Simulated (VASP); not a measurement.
# Eu (Fm-3m) in VASP: single point with PBEsol

Aim: the single point of Eu with PBEsol.

Program: VASP 6.6.1. These are calculated values, not measurements. Logs are shortened: lines on timing, memory, paths and dates and some standing lists are left out, and cuts for length are marked.

### Step 1. The cell of the first run

It takes space group Fm-3m (No. 225, cubic). Conventional cell: a = 5.579 Å, b = 5.579 Å, c = 5.579 Å, α = 90.00°, β = 90.00°, γ = 90.00°. Eu (site symmetry m-3m) has 12 Eu at 3.94 Å within 5.2 Å.

This isn't the form of Eu at room conditions, which is bcc.

### Step 2. Single point, PBEsol, collinear spin, ferromagnetic start

File INCAR:

```
PREC = Accurate
ENCUT = 600
EDIFF = 1E-6
ISMEAR = 0
SIGMA = 0.05
LREAL = False
LASPH = True
NELM = 200
ALGO = Normal
ISIF = 2
LWAVE = False
LCHARG = False
ISPIN = 2
MAGMOM = 7
LORBIT = 11
LMAXMIX = 6
GGA = PS
NBANDS = 18
GGA_COMPAT = False
```

File KPOINTS:

```
regular mesh
0
Gamma
  6 6 6
```

File POSCAR:

```
Eu
1.0
    3.9446700000      0.0000000000      0.0000000000
    1.9723350000      3.4161844295      0.0000000000
    1.9723350000      1.1387281432      3.2208095679
Eu
1
Direct
    0.0000000000      0.0000000000      0.0000000000
```

Potentials or basis: VASP PAW PBE potentials, release 64 (Eu).

The run is started by

```console
> cat potpaw_PBE.64/Eu/POTCAR > POTCAR
> mpirun -np 1 vasp_std > vasp.out
```

OUTCAR:

```text
PREC = Accurate
   ENCUT = 600
   EDIFF = 1E-6
   ISMEAR = 0
   LREAL = False
   LASPH = True
   NELM = 200
   ISIF = 2
   ISPIN = 2
   LORBIT = 11
   GGA = PS

 ion  position               nearest neighbor table
   1  0.000  0.000  0.000-

  LATTYP: Found a face centered cubic cell.
 ALAT       =     5.5786058130

  Lattice vectors:

 A1 = (   3.9446700000,   0.0000000000,   0.0000000000)
 A2 = (   1.9723350000,   3.4161844295,   0.0000000000)
 A3 = (   1.9723350000,   1.1387281432,   3.2208095679)

Analysis of symmetry for initial positions (statically):
=====================================================================
 Subroutine PRICEL returns:
 Original cell was already a primitive cell.

 Routine SETGRP: Setting up the symmetry group for a
 face centered cubic supercell.

 Subroutine GETGRP returns: Found 48 space group operations
 (whereof 48 operations were pure point group operations)
 out of a pool of 48 trial point group operations.

The static configuration has the point symmetry O_h .

Analysis of symmetry for dynamics (positions and initial velocities):
=====================================================================
 Subroutine PRICEL returns:
 Original cell was already a primitive cell.

 Routine SETGRP: Setting up the symmetry group for a
 face centered cubic supercell.

 Subroutine GETGRP returns: Found 48 space group operations
 (whereof 48 operations were pure point group operations)
 out of a pool of 48 trial point group operations.

The dynamic configuration has the point symmetry O_h .

Analysis of structural, dynamic, and magnetic symmetry:
=====================================================================
 Subroutine PRICEL returns:
 Original cell was already a primitive cell.

 Routine SETGRP: Setting up the symmetry group for a
 face centered cubic supercell.

 Subroutine GETGRP returns: Found 48 space group operations
 (whereof 48 operations were pure point group operations)
 out of a pool of 48 trial point group operations.

The overall configuration has the point symmetry O_h .

 Subroutine INISYM returns: Found 48 space group operations
 (whereof 48 operations are pure point group operations),
 and found     1 'primitive' translations

----------------------------------------------------------------------------------------

                                     Primitive cell

  volume of cell :      43.4027

  direct lattice vectors                    reciprocal lattice vectors
     3.944670000  0.000000000  0.000000000     0.253506630 -0.146362121 -0.103493649
     1.972335000  3.416184429  0.000000000     0.000000000  0.292724243 -0.103493649
     1.972335000  1.138728143  3.220809568     0.000000000  0.000000000  0.310480946

  length of vectors
     3.944670000  3.944670000  3.944670000     0.310480946  0.310480946  0.310480946

  position of ions in fractional coordinates (direct lattice)
     0.000000000  0.000000000  0.000000000

  ion indices of the primitive-cell ions
   primitive index   ion index
                 1           1

----------------------------------------------------------------------------------------

 KPOINTS: regular mesh

Automatic generation of k-mesh.
 Grid dimensions read from file:
 generate k-points for:    6    6    6

 Generating k-lattice:

  Cartesian coordinates                     Fractional coordinates (reciprocal lattice)
     0.042251105 -0.024393687 -0.017248941     0.166666667  0.000000000  0.000000000
     0.000000000  0.048787374 -0.017248941     0.000000000  0.166666667 -0.000000000
     0.000000000  0.000000000  0.051746824     0.000000000  0.000000000  0.166666667

  Length of vectors
     0.051746824  0.051746824  0.051746824

  Shift w.r.t. Gamma in fractional coordinates (k-lattice)
     0.000000000  0.000000000  0.000000000

 Subroutine IBZKPT returns following result:
 ===========================================

 Found     16 irreducible k-points:

 Following reciprocal coordinates:
            Coordinates               Weight
  0.000000  0.000000  0.000000      1.000000
  0.166667  0.000000 -0.000000      8.000000
  0.333333 -0.000000  0.000000      8.000000
  0.500000  0.000000  0.000000      4.000000
  0.166667  0.166667  0.000000      6.000000
  0.333333  0.166667  0.000000     24.000000
[... 8 lines left out ...]
 -0.333333  0.333333  0.166667     24.000000
 -0.333333  0.500000  0.166667     12.000000
   k-points           NKPTS =     16   k-points in BZ     NKDIM =     16   number of bands    NBANDS=     18
   number of dos      NEDOS =    301   number of ions     NIONS =      1
   total plane-waves  NPLWV =  32768
   dimension x,y,z NGX =    32 NGY =   32 NGZ =   32
   dimension x,y,z NGXF=    64 NGYF=   64 NGZF=   64
   ions per type =               1
   NGX,Y,Z   is equivalent  to a cutoff of  13.49, 13.49, 13.49 a.u.
   NGXF,Y,Z  is equivalent  to a cutoff of  26.97, 26.97, 26.97 a.u.
 SYSTEM =  unknown system
   PREC   = accura    normal or accurate (medium, high low for compatibility)
   ISTART =      0    job   : 0-new  1-cont  2-samecut
   ICHARG =      2    charge: 1-file 2-atom 10-const
   ISPIN  =      2    spin polarized calculation?
   LNONCOLLINEAR =      F non collinear calculations
   LSORBIT =      F    spin-orbit coupling
   LASPH  =      T    aspherical Exc in radial PAW
   ENCUT  =  600.0 eV  44.10 Ry    6.64 a.u.   7.88  7.88  7.88*2*pi/ulx,y,z
   NELM   =    200;   NELMIN=  2; NELMDL= -5     # of ELM steps
   EDIFF  = 0.1E-05   stopping-criterion for ELM
   LREAL  =      F    real-space projection
   EDIFFG = 0.1E-04   stopping-criterion for IOM
   NSW    =      0    number of steps for IOM
   IBRION =     -1    ionic relax: 0-MD 1-quasi-New 2-CG
   NFREE  =      0    steps in history (QN), initial steepest desc. (CG)
   ISIF   =      2    stress and relaxation
   ISYM   =      2    0-nonsym 1-usesym 2-fastsym
   POTIM  = 0.5000    time-step for ionic-motion
   TEBEG  =    0.0;   TEEND  =   0.0 temperature during run
   PSTRESS=    0.0 pullay stress
   NELECT =      17.0000    total number of electrons
   NUPDOWN=      -1.0000    fix difference up-down
   EMIN   =  10.00;   EMAX   =-10.00  energy-range for DOS
   EFERMI =   0.00;   METHOD = LEGACY
   ISMEAR =     0;   SIGMA  =   0.05  broadening in eV -4-tet -1-fermi 0-gaus
   EFERMI_NEDOS =   21; number of points for ismear=-14 and -15
   IALGO  =     38    algorithm
   IMIX   =      4    mixing-type and parameters
     AMIX     =   0.40;   BMIX     =  1.00
     AMIX_MAG =   1.60;   BMIX_MAG =  1.00
  volume/ion in A,a.u.               =      43.40       292.90
  Fermi-wavevector in a.u.,A,eV,Ry     =   1.197803  2.263520 19.520720  1.434732
  Thomas-Fermi vector in A             =   2.333709
   LORBIT       =     11    0 simple, 1 ext, 2 COOP (PROOUT), +10 PAW based schemes
   GGA     = PS    functional components
   LHFCALC =     F    Hartree Fock is set to
   AEXX    =    0.0000 exact exchange contribution
   IVDW    =     0    specifies the selected vdW correction
   LEPSILON=     F    determine dielectric tensor
   LRPA    =     F    only Hartree local field effects (RPA)
 spin polarized calculation
 Gauss-broadening in eV      SIGMA  =   0.05
  energy-cutoff  :      600.00
  volume of cell :       43.40
 maximum number of plane-waves:      1464
   NGX = 15   NGY = 15   NGZ = 15

 number of electron      16.9999996 magnetization       7.4442153

 Free energy of the ion-electron system (eV)
  ---------------------------------------------------
  ext. energy  EPLUGINS =         0.00000000
  ---------------------------------------------------
  free energy    TOTEN  =       -11.67576915 eV

  energy without entropy =      -11.67319615  energy(sigma->0) =      -11.67448265

 E-fermi :   1.7137     XC(G=0):  -8.8171

 val. band max:        1.6896430266   @ k =  -0.3333   0.3333   0.1667
 cond. band min:       1.7293347785   @ k =  -0.3333   0.5000   0.1667
 fundamental gap:      0.0396917519
 Fermi energy:         1.7137408463

 spin component 1

 k-point     1 :       0.0000    0.0000    0.0000
  band No.  band energies     occupation
      1     -39.8225      1.00000
      2     -18.3946      1.00000
      3     -18.3946      1.00000
      4     -18.3946      1.00000
      5      -2.5517      1.00000
      6       1.2351      1.00000
[... 10 lines left out ...]
     17       5.3973      0.00000
     18       9.9981      0.00000

 k-point     2 :       0.1667    0.0000   -0.0000
  band No.  band energies     occupation
      1     -39.8155      1.00000
      2     -18.4989      1.00000
      3     -18.4084      1.00000
      4     -18.4084      1.00000
      5      -1.9854      1.00000
      6       1.2344      1.00000
[... 10 lines left out ...]
     17       5.2261      0.00000
     18      10.6078      0.00000
[... 274 lines left out ...]
 k-point    16 :      -0.3333    0.5000    0.1667
  band No.  band energies     occupation
      1     -39.7853      1.00000
      2     -18.7154      1.00000
      3     -18.5995      1.00000
      4     -18.5438      1.00000
      5       0.9007      1.00000
      6       1.2975      1.00000
[... 10 lines left out ...]
     17       7.9368      0.00000
     18       8.0485      0.00000
 Fermi energy:         1.7137408463

 spin component 2

 k-point     1 :       0.0000    0.0000    0.0000
  band No.  band energies     occupation
      1     -36.7003      1.00000
      2     -16.0242      1.00000
      3     -16.0242      1.00000
      4     -16.0242      1.00000
      5      -1.6517      1.00000
      6       4.6808      0.00000
[... 10 lines left out ...]
     17       6.6210      0.00000
     18      11.4218      0.00000

 k-point     2 :       0.1667    0.0000   -0.0000
  band No.  band energies     occupation
      1     -36.6913      1.00000
      2     -16.1556      1.00000
      3     -16.0409      1.00000
      4     -16.0409      1.00000
      5      -1.0623      1.00000
      6       3.9504      0.00000
[... 10 lines left out ...]
     17       6.6902      0.00000
     18      11.6973      0.00000
[... 274 lines left out ...]
 k-point    16 :      -0.3333    0.5000    0.1667
  band No.  band energies     occupation
      1     -36.6522      1.00000
      2     -16.4218      1.00000
      3     -16.2776      1.00000
      4     -16.2088      1.00000
      5       1.8247      0.00085
      6       2.6617      0.00000
[... 10 lines left out ...]
     17       9.3277      0.00000
     18       9.4777      0.00000

------------------------ aborting loop because EDIFF is reached ----------------------------------------

  FORCE on cell =-STRESS in cart. coord.  units (eV):
  Direction    XX          YY          ZZ          XY          YZ          ZX
  --------------------------------------------------------------------------------------
  -------------------------------------------------------------------------------------
  Total       -0.5208621     -0.5208621     -0.5208621     -0.0000000     -0.0000000      0.0000000
  in kB      -19.2272121    -19.2272121    -19.2272121     -0.0000000     -0.0000000      0.0000000
  external PRESSURE =     -19.2272121 kB  Pullay stress =       0.0000000 kB

 VOLUME and BASIS-vectors are now :
 -----------------------------------------------------------------------------
  energy-cutoff  :      600.00
  volume of cell :       43.40
      direct lattice vectors                 reciprocal lattice vectors
     3.944670000  0.000000000  0.000000000     0.253506630 -0.146362121 -0.103493649
     1.972335000  3.416184429  0.000000000     0.000000000  0.292724243 -0.103493649
     1.972335000  1.138728143  3.220809568     0.000000000  0.000000000  0.310480946

 POSITION                                       TOTAL-FORCE (eV/Angst)
 -----------------------------------------------------------------------------------
      0.00000      0.00000      0.00000         0.000000     -0.000000      0.000000
 -----------------------------------------------------------------------------------
    total drift:                                0.000000      0.000000      0.000000

  FREE ENERGIE OF THE ION-ELECTRON SYSTEM (eV)
  ---------------------------------------------------
  free  energy   TOTEN  =       -11.6757691495 eV

  energy  without entropy=      -11.6731961540  energy(sigma->0) =      -11.67448265

 total charge

# of ion       s       p       d       f       tot
--------------------------------------------------
    1        2.082   5.680   0.294   6.631  14.687

 magnetization (x)

# of ion       s       p       d       f       tot
--------------------------------------------------
    1        0.000  -0.080   0.172   6.629   6.720
```

It took 28 s on 1 thread of Intel Xeon 8481C, shared host; peak memory 0.22 GiB.

Results:

```
Free energy                                           : -11.6758 eV
Pressure                                              : -1.9 GPa
Net moment                                            : 7.44 μB per cell
Site moments                                          : Eu +6.72 μB
Valence electrons inside the program's atomic spheres : Eu 14.69
```

Caveat: the PAW data sets were made with another functional, which shifts forces and pressure a little; spin-orbit coupling is left out, which moves the levels of the heavy elements; semilocal functionals describe open f shells poorly, which spoils levels, moments and volumes. The state reached can hang on the start; a lower one may exist.
